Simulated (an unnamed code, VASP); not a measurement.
## C: VASP beside the unnamed code

Contents of INCAR:

```
SYSTEM = C
PREC = Accurate
ENCUT = 1300
EDIFF = 1E-6
ISMEAR = 0
SIGMA = 0.05
LREAL = .FALSE.
LASPH = .TRUE.
NELM = 120
ALGO = Normal
ISIF = 2
LWAVE = .FALSE.
LCHARG = .FALSE.
GGA = CA
NBANDS = 26
GGA_COMPAT = .FALSE.
```

The input KPOINTS:

```
Automatic mesh
0
G
  8 8 8
  0 0 0
```

File POSCAR:

```
C
1.0
   -2.4103982985      2.4103982985      2.4827102475
    2.4103982985     -2.4103982985      2.4827102475
    2.4103982985      2.4103982985     -2.4827102475
C
8
Direct
    0.3254710859      0.0000000000      0.0000000000
    0.6745289141      0.6745289141      0.6745289141
    0.0000000000      0.3254710859      0.0000000000
    0.0000000000      0.0000000000      0.3254710859
    0.0000000000      0.6745289141      0.0000000000
    0.3254710859      0.3254710859      0.3254710859
    0.6745289141      0.0000000000      0.0000000000
    0.0000000000      0.0000000000      0.6745289141
```

Input for the unnamed code:

```yaml
crystal:
  lattice:
    - [-2.4103982985, 2.4103982985, 2.4827102475]
    - [2.4103982985, -2.4103982985, 2.4827102475]
    - [2.4103982985, 2.4103982985, -2.4827102475]
  atoms:
    - { symbol: C, position: [0.3254710859, 0.0, 0.0] }
    - { symbol: C, position: [0.6745289141, 0.6745289141, 0.6745289141] }
    - { symbol: C, position: [0.0, 0.3254710859, 0.0] }
    - { symbol: C, position: [0.0, 0.0, 0.3254710859] }
    - { symbol: C, position: [0.0, 0.6745289141, 0.0] }
    - { symbol: C, position: [0.3254710859, 0.3254710859, 0.3254710859] }
    - { symbol: C, position: [0.6745289141, 0.0, 0.0] }
    - { symbol: C, position: [0.0, 0.0, 0.6745289141] }
basis:
  ecutwfc: 420
kpoints:
  mp_grid: { grid: [8, 8, 8] }
hamiltonian:
  xc: lda
scf:
  occupations: { method: gaussian, width: 0.05 }
output:
  forces: true
  stress: true
  eigenvalues: true
```

Change from the starting cell: strain +0.000 along x and y, +0.030 along z, atoms carried along.

Alike in both runs: task single point; functional LDA; k mesh 8 × 8 × 8; occupations gaussian, width 0.05 eV; no spin polarisation.

```csv
,VASP,unnamed code
version,VASP 6.6.1,unnamed code
potentials or method,"VASP PAW LDA potentials, release 64 (C_h)","scalar-relativistic, plane waves, PAW"
plane-wave cutoff (eV),1300,420
valence electrons in the cell,32,32
```

```csv
,VASP,unnamed code,unnamed code less VASP
gap on the k mesh at the Fermi level (eV),2.60,2.60,+0.007
least direct gap on the mesh (eV),3.28,3.29,+0.004
pressure (GPa),-8.7,-9.3,-0.66
"traceless stress, the component that is largest in VASP (GPa)",-10.51,-10.49,+0.020
rms of the force components (eV/Å),0.299,0.300,+0.0012
```

LDA's correlation is that of Perdew and Zunger in VASP and of Perdew and Wang (1992) in the unnamed code. Atom by atom the forces differ by 0.021 eV/Å (rms over components).

Run times:

|  | VASP | unnamed code |
| --- | --- | --- |
| wall time | not given | 0.77 s |
| run on | 1 core | 2 threads |
| processor | Intel Xeon Platinum 8375C (Ice Lake) | AMD EPYC 9R45 (Zen 5) |
| launch command | `mpirun -np 1 vasp_std > vasp.out` | `dft run input.yaml --threads 2 --pin off --max-ram 5120MiB --backend cpu --events-out ev --progress --plain --runs-dir out` |

Each run was timed once on a host shared with other jobs, which can slow it. A time includes anything else that the run computed. The unnamed code was a development build.
